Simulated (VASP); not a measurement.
# TeRu in VASP: notebook

Runs on TeRu. Level: PBE. Tasks: single point, relaxation of cell and atoms.

All numbers are computed with VASP 6.6.1; they aren't measurements. Logs are shortened: lines on timing, memory, paths and dates and some standing lists are left out, and cuts for length are marked.

## Step 1: The cell of the first run

It takes space group Pm-3m (No. 221, cubic). The conventional cell has a = 3.320 Å, b = 3.320 Å, c = 3.320 Å, α = 90.00°, β = 90.00°, γ = 90.00°. Within 3.8 Å of Te (site symmetry m-3m) lie 8 Ru at 2.88 Å and 6 Te at 3.32 Å. Ru (site symmetry m-3m) has 8 Te at 2.88 Å and 6 Ru at 3.32 Å within 3.8 Å.

## Step 2: Single point, PBE

INCAR

```
PREC     = Accurate       # precision mode
ENCUT    = 500            # plane-wave cutoff, eV
EDIFF    = 1E-6           # SCF threshold, eV
ISMEAR   = 0              # smearing method
SIGMA    = 0.1            # smearing width, eV
LREAL    = False          # projectors in reciprocal space
LASPH    = True           # aspherical terms in the spheres
NELM     = 120            # most SCF steps
ALGO     = Normal         # electronic algorithm
ISIF     = 2              # what is computed and relaxed
LWAVE    = False          # write WAVECAR
LCHARG   = False          # write CHGCAR
GGA      = PE             # functional
NBANDS   = 17             # bands
GGA_COMPAT= False
```

KPOINTS

```
Automatic mesh
0
Gamma
  16 16 16
```

POSCAR

```
TeRu
1.0
    3.3203019525      0.0000000000      0.0000000000
    0.0000000000      3.3203019525      0.0000000000
    0.0000000000      0.0000000000      3.3203019525
Te Ru
1 1
Direct
    0.0000000000      0.0000000000      0.0000000000
    0.5000000000      0.5000000000      0.5000000000
```

Potentials or basis: VASP PAW PBE potentials, release 64 (Te, Ru_pv).

The run is started by

```bash
cat potpaw_PBE.64/Te/POTCAR potpaw_PBE.64/Ru_pv/POTCAR > POTCAR
mpirun -np 1 vasp_std > vasp.out
```

OUTCAR:

```text
PREC = Accurate
   ENCUT = 500
   EDIFF = 1E-6
   ISMEAR = 0
   LREAL = False
   LASPH = True
   NELM = 120
   ISIF = 2
   GGA = PE

 ion  position               nearest neighbor table
   1  0.000  0.000  0.000-   2 2.88   2 2.88   2 2.88   2 2.88   2 2.88   2 2.88   2 2.88   2 2.88

   2  0.500  0.500  0.500-   1 2.88   1 2.88   1 2.88   1 2.88   1 2.88   1 2.88   1 2.88   1 2.88

  LATTYP: Found a simple cubic cell.
 ALAT       =     3.3203019525

  Lattice vectors:

 A1 = (   3.3203019525,   0.0000000000,   0.0000000000)
 A2 = (   0.0000000000,   3.3203019525,   0.0000000000)
 A3 = (   0.0000000000,   0.0000000000,   3.3203019525)

Analysis of symmetry for initial positions (statically):
=====================================================================
 Subroutine PRICEL returns:
 Original cell was already a primitive cell.

 Routine SETGRP: Setting up the symmetry group for a
 simple cubic supercell.

 Subroutine GETGRP returns: Found 48 space group operations
 (whereof 48 operations were pure point group operations)
 out of a pool of 48 trial point group operations.

The static configuration has the point symmetry O_h .

Analysis of symmetry for dynamics (positions and initial velocities):
=====================================================================
 Subroutine PRICEL returns:
 Original cell was already a primitive cell.

 Routine SETGRP: Setting up the symmetry group for a
 simple cubic supercell.

 Subroutine GETGRP returns: Found 48 space group operations
 (whereof 48 operations were pure point group operations)
 out of a pool of 48 trial point group operations.

The dynamic configuration has the point symmetry O_h .

 Subroutine INISYM returns: Found 48 space group operations
 (whereof 48 operations are pure point group operations),
 and found     1 'primitive' translations

----------------------------------------------------------------------------------------

                                     Primitive cell

  volume of cell :      36.6044

  direct lattice vectors                    reciprocal lattice vectors
     3.320301952  0.000000000  0.000000000     0.301177427  0.000000000  0.000000000
     0.000000000  3.320301952  0.000000000     0.000000000  0.301177427  0.000000000
     0.000000000  0.000000000  3.320301952     0.000000000  0.000000000  0.301177427

[... 74 lines left out ...]
   PREC   = accura    normal or accurate (medium, high low for compatibility)
   ISTART =      0    job   : 0-new  1-cont  2-samecut
   ICHARG =      2    charge: 1-file 2-atom 10-const
   ISPIN  =      1    spin polarized calculation?
   LNONCOLLINEAR =      F non collinear calculations
   LSORBIT =      F    spin-orbit coupling
   LASPH  =      T    aspherical Exc in radial PAW
   ENCUT  =  500.0 eV  36.75 Ry    6.06 a.u.   6.05  6.05  6.05*2*pi/ulx,y,z
   NELM   =    120;   NELMIN=  2; NELMDL= -5     # of ELM steps
   EDIFF  = 0.1E-05   stopping-criterion for ELM
   LREAL  =      F    real-space projection
   EDIFFG = 0.1E-04   stopping-criterion for IOM
   NSW    =      0    number of steps for IOM
   IBRION =     -1    ionic relax: 0-MD 1-quasi-New 2-CG
   NFREE  =      0    steps in history (QN), initial steepest desc. (CG)
   ISIF   =      2    stress and relaxation
   ISYM   =      2    0-nonsym 1-usesym 2-fastsym
   POTIM  = 0.5000    time-step for ionic-motion
   TEBEG  =    0.0;   TEEND  =   0.0 temperature during run
   PSTRESS=    0.0 pullay stress
   NELECT =      20.0000    total number of electrons
   NUPDOWN=      -1.0000    fix difference up-down
   EMIN   =  10.00;   EMAX   =-10.00  energy-range for DOS
   EFERMI =   0.00;   METHOD = LEGACY
   ISMEAR =     0;   SIGMA  =   0.10  broadening in eV -4-tet -1-fermi 0-gaus
   EFERMI_NEDOS =   21; number of points for ismear=-14 and -15
   IALGO  =     38    algorithm
   IMIX   =      4    mixing-type and parameters
     AMIX     =   0.40;   BMIX     =  1.00
     AMIX_MAG =   1.60;   BMIX_MAG =  1.00
  volume/ion in A,a.u.               =      18.30       123.51
  Fermi-wavevector in a.u.,A,eV,Ry     =   1.338363  2.529139 24.370966  1.791215
  Thomas-Fermi vector in A             =   2.466839
   LORBIT       =      0    0 simple, 1 ext, 2 COOP (PROOUT), +10 PAW based schemes
   GGA     = PE    functional components
   LHFCALC =     F    Hartree Fock is set to
   AEXX    =    0.0000 exact exchange contribution
   IVDW    =     0    specifies the selected vdW correction
   LEPSILON=     F    determine dielectric tensor
   LRPA    =     F    only Hartree local field effects (RPA)
 non-spin polarized calculation
 Gauss-broadening in eV      SIGMA  =   0.10
  energy-cutoff  :      500.00
  volume of cell :       36.60
 maximum number of plane-waves:       952
   NGX = 13   NGY = 13   NGZ = 13

 number of electron      19.9999990 magnetization

 Free energy of the ion-electron system (eV)
  ---------------------------------------------------
  ext. energy  EPLUGINS =         0.00000000
  ---------------------------------------------------
  free energy    TOTEN  =       -11.57057979 eV

  energy without entropy =      -11.55076453  energy(sigma->0) =      -11.56067216

 E-fermi :  11.8651     XC(G=0): -12.2253

 val. band max:       11.8644470568   @ k =   0.3125   0.3125   0.0625
 cond. band min:      11.8671988798   @ k =   0.5000   0.3125   0.0625
 fundamental gap:      0.0027518230
 Fermi energy:        11.8651132018

 k-point     1 :       0.0000    0.0000    0.0000
  band No.  band energies     occupation
      1     -30.5280      2.00000
      2     -30.5280      2.00000
      3     -30.5280      2.00000
      4      -2.8828      2.00000
      5       8.4247      2.00000
      6       8.4247      2.00000
[... 457 lines left out ...]
      4      -0.8988      2.00000
      5       3.9206      2.00000
      6       8.1961      2.00000
[... 9 lines left out ...]
     16      19.9972      0.00000
     17      22.1606      0.00000

 [... further k-points ...]
[... 5 lines left out ...]
  --------------------------------------------------------------------------------------
  -------------------------------------------------------------------------------------
  Total       -0.0287797     -0.0287797     -0.0287797      0.0000000     -0.0000000      0.0000000
  in kB       -1.2596915     -1.2596915     -1.2596915      0.0000000     -0.0000000      0.0000000
  external PRESSURE =      -1.2596915 kB  Pullay stress =       0.0000000 kB

 VOLUME and BASIS-vectors are now :
 -----------------------------------------------------------------------------
  energy-cutoff  :      500.00
  volume of cell :       36.60
      direct lattice vectors                 reciprocal lattice vectors
     3.320301952  0.000000000  0.000000000     0.301177427  0.000000000  0.000000000
     0.000000000  3.320301952  0.000000000     0.000000000  0.301177427  0.000000000
     0.000000000  0.000000000  3.320301952     0.000000000  0.000000000  0.301177427

 POSITION                                       TOTAL-FORCE (eV/Angst)
 -----------------------------------------------------------------------------------
      0.00000      0.00000      0.00000         0.000000      0.000000      0.000000
      1.66015      1.66015      1.66015         0.000000      0.000000      0.000000
 -----------------------------------------------------------------------------------
    total drift:                                0.000000     -0.000000     -0.000000

  FREE ENERGIE OF THE ION-ELECTRON SYSTEM (eV)
  ---------------------------------------------------
  free  energy   TOTEN  =       -11.5705797894 eV

  energy  without entropy=      -11.5507645270  energy(sigma->0) =      -11.56067216
```

stdout:

```text
POSCAR found type information on POSCAR TeRu
 POSCAR found :  2 types and       2 ions
 scaLAPACK will be used
 LDA part: xc-table for (Slater+PW92), standard interpolation
 POSCAR, INCAR and KPOINTS ok, starting setup
 FFT: planning ... GRIDC
 FFT: planning ... GRID_SOFT
 FFT: planning ... GRID
 WAVECAR not read
 entering main loop
```

Run time: 46 s. Hardware: 1 thread of Intel Xeon (Emerald Rapids), shared host; peak memory 0.21 GiB.

Results:

- Free energy: -11.5706 eV
- Pressure: -0.1 GPa
- Band gap on the k mesh: zero (bands 10 and 11 overlap by 2.65 eV)

Caveat: spin-orbit coupling is left out, which moves the levels of the heavy elements.

## Step 3: Relaxation of cell and atoms, PBE

INCAR

```
SYSTEM = TeRu
PREC = Accurate
ENCUT = 500
EDIFF = 1E-7
ISMEAR = 0
SIGMA = 0.1
LREAL = .False.
LASPH = .True.
NELM = 120
ALGO = Normal
ISIF = 3
LWAVE = .False.
LCHARG = .False.
GGA = PE
IBRION = 2
NSW = 100
EDIFFG = -0.01
GGA_COMPAT = .False.
NELMIN = 4
```

KPOINTS

```
Automatic mesh
0
Gamma
  16 16 16
  0 0 0
```

POSCAR

```
TeRu
1.0
    3.3192557106      0.0000000000      0.0000000000
    0.0000000000      3.3192557106      0.0000000000
    0.0000000000      0.0000000000      3.3192557106
Te Ru
1 1
Direct
    0.0000000000      0.0000000000      0.0000000000
    0.5000000000      0.5000000000      0.5000000000
```

Potentials or basis: VASP PAW PBE potentials, release 64 (Te, Ru_pv).

The run is started by

```bash
cat potpaw_PBE.64/Te/POTCAR potpaw_PBE.64/Ru_pv/POTCAR > POTCAR
mpirun -np 1 vasp_std > vasp.out
```

Run time: 31 s. Hardware: 1 thread of Intel Xeon (Emerald Rapids), shared host; peak memory 0.21 GiB.

Results (log left out):

| Property | Result |
| --- | --- |
| Free energy | -11.5706 eV |
| Pressure after relaxing | 0.0 GPa |
| Band gap on the k mesh | zero (bands 10 and 11 overlap by 2.65 eV) |

Final structure:
```
CELL_PARAMETERS angstrom
3.31926 0.00000 0.00000
0.00000 3.31926 0.00000
0.00000 0.00000 3.31926
ATOMIC_POSITIONS crystal
Te 0.00000 0.00000 0.00000
Ru 0.50000 0.50000 0.50000
```

Levels at points of the mesh, in eV from the Fermi level:
| k point | band 8 | band 9 | band 10 | band 11 | band 12 | band 13 |
| --- | --- | --- | --- | --- | --- | --- |
| (0.00, 0.00, 0.00) | -0.96 | -0.96 | -0.88 | -0.88 | -0.88 | 3.81 |
| (0.50, 0.00, 0.00) | -2.94 | -0.89 | 0.06 | 3.83 | 3.83 | 5.31 |
| (0.50, 0.50, 0.00) | -1.86 | -1.86 | -0.27 | 0.02 | 1.48 | 2.23 |
| (0.50, 0.50, 0.50) | 0.08 | 0.08 | 1.76 | 1.76 | 1.76 | 2.72 |

Caveat: the relaxation stopped at its first step, so nothing moved; spin-orbit coupling is left out, which moves the levels of the heavy elements.

## Step 4: Single point, PBE

INCAR

```
ALGO = Normal
EDIFF = 1E-6
ENCUT = 500
GGA = PE
GGA_COMPAT = F
ISIF = 2
ISMEAR = 0
LASPH = T
LCHARG = T
LELF = T
LREAL = F
LVHAR = T
LWAVE = F
NBANDS = 17
NELM = 120
PREC = Accurate
SIGMA = 0.1
```

KPOINTS

```
k-points
0
Gamma
  6 6 6
```

POSCAR

```
TeRu
1.0
    3.3174643778      0.0000000000      0.0000000000
    0.0000000000      3.3174643778      0.0000000000
    0.0000000000      0.0000000000      3.3228383761
Te Ru
1 1
Direct
    0.0000000000      0.0000000000      0.0000000000
    0.5000000000      0.5000000000      0.5000000000
```

The run is started by

```bash
cat potpaw_PBE.64/Te/POTCAR potpaw_PBE.64/Ru_pv/POTCAR > POTCAR
mpirun -np 1 vasp_std > vasp.out
```

Run time: 12 s. Hardware: 1 thread of Intel Xeon 8481C, shared host; peak memory 0.15 GiB.

Results (log left out):

```
Free energy            : -11.5637 eV
Pressure               : -0.5 GPa
Band gap on the k mesh : zero (bands 10 and 11 overlap by 2.65 eV)
```

Levels at points of the mesh, in eV from the Fermi level:
| k point | band 6 | band 7 | band 8 | band 9 | band 10 | band 11 | band 12 | band 13 | band 14 | band 15 |
| --- | --- | --- | --- | --- | --- | --- | --- | --- | --- | --- |
| (0.00, 0.00, 0.00) | -3.52 | -1.03 | -1.03 | -1.03 | -1.02 | -0.99 | -0.99 | 3.72 | 7.41 | 7.41 |
| (0.50, 0.00, 0.00) | -3.44 | -3.42 | -3.01 | -0.96 | 0.00 | 3.73 | 3.74 | 5.20 | 5.89 | 7.53 |
| (0.50, 0.50, 0.00) | -5.93 | -3.42 | -1.94 | -1.94 | -0.36 | -0.04 | 1.34 | 2.17 | 8.88 | 8.88 |
| (0.00, 0.00, 0.50) | -3.42 | -3.42 | -3.02 | -0.96 | -0.01 | 3.74 | 3.74 | 5.20 | 5.90 | 7.57 |
| (0.50, 0.00, 0.50) | -5.93 | -3.43 | -1.93 | -1.92 | -0.35 | -0.04 | 1.36 | 2.15 | 8.90 | 8.91 |
| (0.50, 0.50, 0.50) | -6.71 | -6.71 | 0.02 | 0.03 | 1.67 | 1.67 | 1.67 | 2.63 | 2.63 | 2.64 |

Caveat: spin-orbit coupling is left out, which moves the levels of the heavy elements.

## Step 5: Relaxation of cell and atoms, PBE

This run uses another cell than the first one, of 18.22 Å³/atom.

INCAR

```
SYSTEM = TeRu
PREC     = Accurate       ! precision mode
ENCUT    = 500            ! plane-wave cutoff, eV
EDIFF    = 1E-7           ! SCF threshold, eV
ISMEAR   = 0              ! smearing method
SIGMA    = 0.1            ! smearing width, eV
LREAL    = .FALSE.        ! projectors in reciprocal space
LASPH    = .TRUE.         ! aspherical terms in the spheres
NELM     = 120            ! most SCF steps
ALGO     = Normal         ! electronic algorithm
ISIF     = 3              ! what is computed and relaxed
LWAVE    = .FALSE.        ! write WAVECAR
LCHARG   = .FALSE.        ! write CHGCAR
GGA      = PE             ! functional
IBRION   = 2              ! ionic algorithm
NSW      = 90             ! ionic steps
EDIFFG   = -0.04          ! ionic threshold
GGA_COMPAT= .FALSE.      
NELMIN   = 4
```

KPOINTS

```
Automatic mesh
0
G
  6 6 6
  0 0 0
```

POSCAR

```
TeRu
1.0
    3.3658455315      0.0000000000      0.0000000000
    0.0000000000      3.3658455315      0.0000000000
    0.0000000000      0.0000000000      3.2161624141
Te Ru
1 1
Direct
    0.0000000000      0.0000000000      0.0000000000
    0.5000000000      0.5000000000      0.5000000000
```

The run is started by

```bash
cat potpaw_PBE.64/Te/POTCAR potpaw_PBE.64/Ru_pv/POTCAR > POTCAR
mpirun -np 1 vasp_std > vasp.out
```

Wall time 43 s (1 thread of Intel Xeon 8481C, shared host); peak memory 0.16 GiB.

Results (log left out):

| Property | Result |
| --- | --- |
| Free energy | -11.5639 eV |
| Relaxed volume | 18.22 Å³/atom |
| Relaxed cell | a = 3.337 Å, b = 3.337 Å, c = 3.272 Å, α = 90.00°, β = 90.00°, γ = 90.00° |
| Space group after relaxing (to 0.1 Å) | Pm-3m (No. 221) |
| Energy gained by relaxing | 2.9 meV/atom |
| Ionic steps | 3 |
| Pressure after relaxing | 0.0 GPa |
| Band gap on the k mesh | zero (bands 10 and 11 overlap by 2.66 eV) |

Stress tensor (GPa, compression positive):
```
-0.04  0.00  0.00
 0.00 -0.04  0.00
 0.00  0.00  0.14
```

Step by step:
```csv
step,energy change (eV),largest force (eV/Å),pressure (GPa),volume (Å³)
1,0.0000,0.0000,0.01,36.44
2,-0.0050,0.0000,0.01,36.44
3,-0.0057,0.0000,0.02,36.44
```

Final structure:
```
Te Ru
1.0
     3.33717    0.00000    0.00000
     0.00000    3.33717    0.00000
     0.00000    0.00000    3.27201
Te Ru
1 1
Cartesian
  0.0000 0.0000 0.0000
  1.6686 1.6686 1.6360
```

Levels at points of the mesh, in eV from the Fermi level:
```csv
k point,band 6,band 7,band 8,band 9,band 10,band 11,band 12,band 13,band 14
"(0.00, 0.00, 0.00)",-3.53,-1.14,-1.14,-1.08,-1.01,-1.01,-0.71,3.74,7.41
"(0.50, 0.00, 0.00)",-3.54,-3.28,-3.06,-0.95,-0.06,3.73,3.83,5.14,6.01
"(0.50, 0.50, 0.00)",-5.98,-3.50,-1.86,-1.86,-0.26,-0.07,1.57,2.02,9.10
"(0.00, 0.00, 0.50)",-3.50,-3.50,-2.98,-1.00,0.12,3.72,3.72,5.20,5.84
"(0.50, 0.00, 0.50)",-5.85,-3.41,-2.01,-1.95,-0.39,-0.02,1.27,2.25,8.78
"(0.50, 0.50, 0.50)",-6.71,-6.71,0.00,0.05,1.65,1.65,1.70,2.54,2.70
```

Caveat: spin-orbit coupling is left out, which moves the levels of the heavy elements.

## Step 6: Summary

| task | cell | k mesh | gap on the mesh (eV) | pressure (GPa) |
| --- | --- | --- | --- | --- |
| single point | a = 3.320 Å, 2 atoms | 16 × 16 × 16 | none | -0.1 |
| relaxation of cell and atoms | relaxed from a = 3.319 Å, 2 atoms | 16 × 16 × 16 | none | 0.0 |
| single point | a = 3.317, b = 3.317, c = 3.323 Å, 2 atoms | 6 × 6 × 6 | none | -0.5 |
| relaxation of cell and atoms | relaxed from a = 3.366, b = 3.366, c = 3.216 Å, 2 atoms | 6 × 6 × 6 | none | 0.0 |

Alike in all rows: level PBE; potentials or basis VASP PAW PBE potentials, release 64 (Te, Ru_pv); no spin polarisation; cutoff (eV) 500; smearing gaussian 0.1 eV.

Caveats: spin-orbit coupling is left out, which moves the levels of the heavy elements; the relaxation stopped at its first step, so nothing moved (at least some runs).

Total energies depend on the potentials used, so only differences within one code and one set of settings carry meaning.
